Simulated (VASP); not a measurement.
# Ca2TaO4 (P-62m) in VASP: single point with PBE

Aim: the single point of Ca2TaO4 with PBE.

Program: VASP 6.6.1. These are calculated values, not measurements. Logs are shortened: lines on timing, memory, paths and dates and some standing lists are left out, and cuts for length are marked.

### Step 1. The cell of the first run

It takes space group P-62m (No. 189, hexagonal). Conventional cell: a = 5.501 Å, b = 5.501 Å, c = 3.785 Å, α = 90.00°, β = 90.00°, γ = 120.00°. Ca (site symmetry -6) has 9 O at 2.58 to 3.18 Å and 3 Ca at 3.18 Å within 3.4 Å. Ta (site symmetry -62m) has 5 O at 1.89 to 2.00 Å within 2.5 Å. Within 2.6 Å of O (site symmetry m2m) lie 1 Ta at 2.00 Å and 4 Ca at 2.58 Å. Within 2.5 Å of O (site symmetry -62m) lie 2 Ta at 1.89 Å.

The cell was generated, and may not be a known phase.

### Step 2. Single point, PBE

Contents of INCAR:

```
SYSTEM = Ca2TaO4
ALGO = Normal ; EDIFF = 1E-6
ENCUT = 600 ; GGA = PE
GGA_COMPAT = .FALSE. ; ISIF = 2
ISMEAR = 0 ; LASPH = .TRUE.
LCHARG = .FALSE. ; LREAL = .FALSE.
LWAVE = .FALSE. ; NBANDS = 36
NELM = 120 ; PREC = Accurate
SIGMA = 0.15
```

Contents of KPOINTS:

```
k-points
0
G
  3 3 3
  0 0 0
```

Contents of POSCAR:

```
Ca2TaO4
1.0
    5.5013255898      0.0000000000      0.0000000000
   -2.7506627949      4.7642877153      0.0000000000
    0.0000000000      0.0000000000      3.7852019925
Ca Ta O
2 1 4
Direct
    0.3333333333      0.6666666667      0.5000000000
    0.6666666667      0.3333333333      0.5000000000
    0.0000000000      0.0000000000      0.0000000000
    0.6365701901      0.0000000000      0.0000000000
    0.0000000000      0.6365701901      0.0000000000
    0.3634298099      0.3634298099      0.0000000000
    0.0000000000      0.0000000000      0.5000000000
```

Potentials or basis: VASP PAW PBE potentials, release 64 (Ca_sv, Ta_pv, O).

Started as:

```bash
$ cat potpaw_PBE.64/Ca_sv/POTCAR potpaw_PBE.64/Ta_pv/POTCAR potpaw_PBE.64/O/POTCAR > POTCAR
$ mpirun -np 1 vasp_std > vasp.out
```

OUTCAR:

```text
SYSTEM = Ca2TaO4
   EDIFF = 1E-6
   ENCUT = 600
   GGA = PE
   ISIF = 2
   ISMEAR = 0
   LASPH = .TRUE.
   LREAL = .FALSE.
   NELM = 120
   PREC = Accurate

 ion  position               nearest neighbor table
   1  0.333  0.667  0.500-
   2  0.667  0.333  0.500-
   3  0.000  0.000  0.000-   7 1.89   7 1.89   4 2.00   5 2.00   6 2.00
   4  0.637  0.000  0.000-   3 2.00
   5  0.000  0.637  0.000-   3 2.00
   6  0.363  0.363  0.000-   3 2.00
   7  0.000  0.000  0.500-   3 1.89   3 1.89

  LATTYP: Found a hexagonal cell.
 ALAT       =     5.5013255898
 C/A-ratio  =     0.6880527122

  Lattice vectors:

 A1 = (   5.5013255898,   0.0000000000,   0.0000000000)
 A2 = (  -2.7506627949,   4.7642877153,   0.0000000000)
 A3 = (   0.0000000000,   0.0000000000,   3.7852019925)

Analysis of symmetry for initial positions (statically):
=====================================================================
 Subroutine PRICEL returns:
 Original cell was already a primitive cell.

 Routine SETGRP: Setting up the symmetry group for a
 hexagonal supercell.

 Subroutine GETGRP returns: Found 12 space group operations
 (whereof 12 operations were pure point group operations)
 out of a pool of 24 trial point group operations.

The static configuration has the point symmetry D_3h.

Analysis of symmetry for dynamics (positions and initial velocities):
=====================================================================
 Subroutine PRICEL returns:
 Original cell was already a primitive cell.

 Routine SETGRP: Setting up the symmetry group for a
 hexagonal supercell.

 Subroutine GETGRP returns: Found 12 space group operations
 (whereof 12 operations were pure point group operations)
 out of a pool of 24 trial point group operations.

The dynamic configuration has the point symmetry D_3h.

 Subroutine INISYM returns: Found 12 space group operations
 (whereof 12 operations are pure point group operations),
 and found     1 'primitive' translations

----------------------------------------------------------------------------------------

                                     Primitive cell

  volume of cell :      99.2098

  direct lattice vectors                    reciprocal lattice vectors
     5.501325590  0.000000000  0.000000000     0.181774371  0.104947482  0.000000000
    -2.750662795  4.764287715  0.000000000     0.000000000  0.209894964  0.000000000
     0.000000000  0.000000000  3.785201992     0.000000000  0.000000000  0.264186694

  length of vectors
     5.501325590  5.501325590  3.785201992     0.209894964  0.209894964  0.264186694

  position of ions in fractional coordinates (direct lattice)
     0.333333333  0.666666667  0.500000000
     0.666666667  0.333333333  0.500000000
     0.000000000  0.000000000  0.000000000
     0.636570190  0.000000000  0.000000000
     0.000000000  0.636570190  0.000000000
     0.363429810  0.363429810  0.000000000
     0.000000000  0.000000000  0.500000000

  ion indices of the primitive-cell ions
   primitive index   ion index
                 1           1
                 2           2
                 3           3
                 4           4
                 5           5
                 6           6
                 7           7

----------------------------------------------------------------------------------------

 KPOINTS: k-points

Automatic generation of k-mesh.
 Grid dimensions read from file:
 generate k-points for:    3    3    3

 Generating k-lattice:

  Cartesian coordinates                     Fractional coordinates (reciprocal lattice)
     0.060591457  0.034982494  0.000000000     0.333333333  0.000000000  0.000000000
     0.000000000  0.069964988  0.000000000     0.000000000  0.333333333  0.000000000
     0.000000000  0.000000000  0.088062231     0.000000000  0.000000000  0.333333333

  Length of vectors
     0.069964988  0.069964988  0.088062231

  Shift w.r.t. Gamma in fractional coordinates (k-lattice)
     0.000000000  0.000000000  0.000000000

 Subroutine IBZKPT returns following result:
 ===========================================

 Found      6 irreducible k-points:

 Following reciprocal coordinates:
            Coordinates               Weight
  0.000000  0.000000  0.000000      1.000000
  0.333333  0.000000  0.000000      6.000000
  0.333333  0.333333  0.000000      2.000000
  0.000000  0.000000  0.333333      2.000000
  0.333333  0.000000  0.333333     12.000000
  0.333333  0.333333  0.333333      4.000000
   k-points           NKPTS =      6   k-points in BZ     NKDIM =      6   number of bands    NBANDS=     36
   number of dos      NEDOS =    301   number of ions     NIONS =      7
   total plane-waves  NPLWV =  69120
   dimension x,y,z NGX =    48 NGY =   48 NGZ =   30
   dimension x,y,z NGXF=    96 NGYF=   96 NGZF=   60
   ions per type =               2   1   4
   NGX,Y,Z   is equivalent  to a cutoff of  14.51, 14.51, 13.18 a.u.
   NGXF,Y,Z  is equivalent  to a cutoff of  29.01, 29.01, 26.35 a.u.
 SYSTEM =  Ca2TaO4
   PREC   = accura    normal or accurate (medium, high low for compatibility)
   ISTART =      0    job   : 0-new  1-cont  2-samecut
   ICHARG =      2    charge: 1-file 2-atom 10-const
   ISPIN  =      1    spin polarized calculation?
   LNONCOLLINEAR =      F non collinear calculations
   LSORBIT =      F    spin-orbit coupling
   LASPH  =      T    aspherical Exc in radial PAW
   ENCUT  =  600.0 eV  44.10 Ry    6.64 a.u.  10.99 10.99  7.56*2*pi/ulx,y,z
   NELM   =    120;   NELMIN=  2; NELMDL= -5     # of ELM steps
   EDIFF  = 0.1E-05   stopping-criterion for ELM
   LREAL  =      F    real-space projection
   EDIFFG = 0.1E-04   stopping-criterion for IOM
   NSW    =      0    number of steps for IOM
   IBRION =     -1    ionic relax: 0-MD 1-quasi-New 2-CG
   NFREE  =      0    steps in history (QN), initial steepest desc. (CG)
   ISIF   =      2    stress and relaxation
   ISYM   =      2    0-nonsym 1-usesym 2-fastsym
   POTIM  = 0.5000    time-step for ionic-motion
   TEBEG  =    0.0;   TEEND  =   0.0 temperature during run
   PSTRESS=    0.0 pullay stress
   NELECT =      55.0000    total number of electrons
   NUPDOWN=      -1.0000    fix difference up-down
   EMIN   =  10.00;   EMAX   =-10.00  energy-range for DOS
   EFERMI =   0.00;   METHOD = LEGACY
   ISMEAR =     0;   SIGMA  =   0.15  broadening in eV -4-tet -1-fermi 0-gaus
   EFERMI_NEDOS =   21; number of points for ismear=-14 and -15
   IALGO  =     38    algorithm
   IMIX   =      4    mixing-type and parameters
     AMIX     =   0.40;   BMIX     =  1.00
     AMIX_MAG =   1.60;   BMIX_MAG =  1.00
  volume/ion in A,a.u.               =      14.17        95.64
  Fermi-wavevector in a.u.,A,eV,Ry     =   1.344862  2.541420 24.608215  1.808653
  Thomas-Fermi vector in A             =   2.472821
   LORBIT       =      0    0 simple, 1 ext, 2 COOP (PROOUT), +10 PAW based schemes
   GGA     = PE    functional components
   LHFCALC =     F    Hartree Fock is set to
   AEXX    =    0.0000 exact exchange contribution
   IVDW    =     0    specifies the selected vdW correction
   LEPSILON=     F    determine dielectric tensor
   LRPA    =     F    only Hartree local field effects (RPA)
 non-spin polarized calculation
 Gauss-broadening in eV      SIGMA  =   0.15
  energy-cutoff  :      600.00
  volume of cell :       99.21
 maximum number of plane-waves:      3315
 NGX is ok and might be reduce to    48

 number of electron      55.0000000 magnetization

 Free energy of the ion-electron system (eV)
  ---------------------------------------------------
  ext. energy  EPLUGINS =         0.00000000
  ---------------------------------------------------
  free energy    TOTEN  =       -53.24711145 eV

  energy without entropy =      -53.20151040  energy(sigma->0) =      -53.22431093

 E-fermi :   6.2140     XC(G=0): -10.4377

 val. band max:        6.1432821000   @ k =   0.3333   0.0000   0.0000
 cond. band min:       6.2905695211   @ k =   0.3333   0.0000   0.0000
 fundamental gap:      0.1472874211
 Fermi energy:         6.2140138716

 k-point     1 :       0.0000    0.0000    0.0000
  band No.  band energies     occupation
      1     -36.6183      2.00000
      2     -36.5259      2.00000
      3     -30.6373      2.00000
      4     -30.6104      2.00000
      5     -30.6104      2.00000
      6     -17.9483      2.00000
[... 28 lines left out ...]
     35       8.2974      0.00000
     36       9.3656      0.00000

 k-point     2 :       0.3333    0.0000    0.0000
  band No.  band energies     occupation
      1     -36.5989      2.00000
      2     -36.5455      2.00000
      3     -30.6372      2.00000
      4     -30.6111      2.00000
      5     -30.6108      2.00000
      6     -17.9772      2.00000
[... 28 lines left out ...]
     35       8.8275      0.00000
     36       9.1480      0.00000

 k-point     3 :       0.3333    0.3333    0.0000
  band No.  band energies     occupation
      1     -36.5723      2.00000
      2     -36.5723      2.00000
      3     -30.6372      2.00000
      4     -30.6112      2.00000
      5     -30.6112      2.00000
      6     -18.0341      2.00000
[... 28 lines left out ...]
     35       9.0873      0.00000
     36       9.5027      0.00000

 k-point     4 :       0.0000    0.0000    0.3333
  band No.  band energies     occupation
      1     -36.6113      2.00000
      2     -36.5205      2.00000
      3     -30.7927      2.00000
      4     -30.6038      2.00000
      5     -30.6038      2.00000
      6     -17.8912      2.00000
[... 28 lines left out ...]
     35       8.6911      0.00000
     36       8.9161      0.00000

 k-point     5 :       0.3333    0.0000    0.3333
  band No.  band energies     occupation
      1     -36.5922      2.00000
      2     -36.5398      2.00000
      3     -30.7929      2.00000
      4     -30.6049      2.00000
      5     -30.6041      2.00000
      6     -17.9179      2.00000
[... 28 lines left out ...]
     35       8.9932      0.00000
     36       9.1507      0.00000

 k-point     6 :       0.3333    0.3333    0.3333
  band No.  band energies     occupation
      1     -36.5661      2.00000
      2     -36.5661      2.00000
      3     -30.7929      2.00000
      4     -30.6048      2.00000
      5     -30.6048      2.00000
      6     -17.9527      2.00000
[... 28 lines left out ...]
     35       8.8710      0.00000
     36       9.4956      0.00000

------------------------ aborting loop because EDIFF is reached ----------------------------------------

  FORCE on cell =-STRESS in cart. coord.  units (eV):
  Direction    XX          YY          ZZ          XY          YZ          ZX
  --------------------------------------------------------------------------------------
  -------------------------------------------------------------------------------------
  Total        0.4953184      0.4953184      0.5184204      0.0000000      0.0000000      0.0000000
  in kB        7.9990907      7.9990907      8.3721742      0.0000000      0.0000000      0.0000000
  external PRESSURE =       8.1234519 kB  Pullay stress =       0.0000000 kB

 VOLUME and BASIS-vectors are now :
 -----------------------------------------------------------------------------
  energy-cutoff  :      600.00
  volume of cell :       99.21
      direct lattice vectors                 reciprocal lattice vectors
     5.501325590  0.000000000  0.000000000     0.181774371  0.104947482  0.000000000
    -2.750662795  4.764287715  0.000000000     0.000000000  0.209894964  0.000000000
     0.000000000  0.000000000  3.785201992     0.000000000  0.000000000  0.264186694

 POSITION                                       TOTAL-FORCE (eV/Angst)
 -----------------------------------------------------------------------------------
     -0.00000      3.17619      1.89260         0.000000     -0.000000      0.000000
      2.75066      1.58810      1.89260         0.000000      0.000000      0.000000
      0.00000      0.00000      0.00000         0.000000     -0.000000      0.000000
      3.50198      0.00000      0.00000        -0.044537     -0.000000      0.000000
     -1.75099      3.03280      0.00000         0.022268     -0.038570      0.000000
      0.99967      1.73148      0.00000         0.022268      0.038570      0.000000
      0.00000      0.00000      1.89260         0.000000      0.000000      0.000000
 -----------------------------------------------------------------------------------
    total drift:                               -0.000000     -0.000000     -0.000000

  FREE ENERGIE OF THE ION-ELECTRON SYSTEM (eV)
  ---------------------------------------------------
  free  energy   TOTEN  =       -53.2471114542 eV

  energy  without entropy=      -53.2015103973  energy(sigma->0) =      -53.22431093
```

Wall time 46 s (1 thread of Intel Xeon 8481C, shared host); peak memory 0.25 GiB.

Results:

```
Free energy            : -53.2471 eV
Pressure               : 0.8 GPa
Largest force          : 0.045 eV/Å
Band gap on the k mesh : zero (an odd number of electrons rules out a gap without spin polarisation)
```

Forces on the atoms (eV/Å):
```
Ca   0.000  0.000  0.000
Ca   0.000  0.000  0.000
Ta   0.000  0.000  0.000
O   -0.045  0.000  0.000
O    0.022 -0.039  0.000
O    0.022  0.039  0.000
O    0.000  0.000  0.000
```

Levels at points of the mesh, in eV from the Fermi level:
```csv
k point,band 23,band 24,band 25,band 26,band 27,band 28,band 29,band 30,band 31,band 32
"(0.00, 0.00, 0.00)",-5.66,-5.66,-5.04,-5.04,-4.59,-1.12,-0.44,-0.44,0.71,0.71
```

Caveat: the k points lie up to 0.55 Å⁻¹ apart, too coarse for converged energies and pressures of a metal; spin-orbit coupling is left out, which moves the levels of the heavy elements; an odd number of electrons without spin polarisation forces a metal; a magnetic or distorted state may lie lower.

The gap in the log of VASP goes by the Fermi energy; the results here count the filled bands.